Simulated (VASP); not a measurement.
Input of a VASP 6.6.1 run:

File INCAR:

```
ALGO = Normal ; EDIFF = 1E-6
ENCUT = 500 ; GGA = PE
GGA_COMPAT = F ; ISIF = 2
ISMEAR = 0 ; LASPH = T
LCHARG = F ; LREAL = F
LWAVE = F ; NBANDS = 21
NELM = 120 ; PREC = Accurate
SIGMA = 0.01
```

File KPOINTS:

```
k-points
0
Gamma
  3 3 2
```

Contents of POSCAR:

```
PbI2
1.0
    4.5550000000      0.0000000000      0.0000000000
   -2.2775000000      3.9447457142      0.0000000000
    0.0000000000      0.0000000000      6.9770000000
Pb I
1 2
Direct
    0.0000000000      0.0000000000      0.0000000000
    0.3333330000      0.6666670000      0.2650000000
    0.6666670000      0.3333330000      0.7350000000
```

Potentials or basis: VASP PAW PBE potentials, release 64 (Pb_d, I).

Run with:

```sh
$ cat potpaw_PBE.64/Pb_d/POTCAR potpaw_PBE.64/I/POTCAR > POTCAR
$ mpirun -np 1 vasp_std > vasp.out
```

**Question.** What does it give for the pressure?

**Answer.** 1.8 GPa.

**Question.** Predict the largest force.

**Answer.** 0.130 eV/Å.

Forces in eV/Å, atoms in the order of the input:
```
Pb   0.000  0.000  0.000
I    0.000  0.000  0.130
I    0.000  0.000 -0.130
```

Caveat: the k points lie up to 0.53 Å⁻¹ apart; this functional lacks dispersion, which binds the layers, so the pressure and a relaxed spacing across them are unreliable.

The PBE single point behind this (3 atoms in its input) took 12 s of wall time on one MPI rank of Intel Xeon 6975P-C (Granite Rapids). The host was shared, so the time is rough.
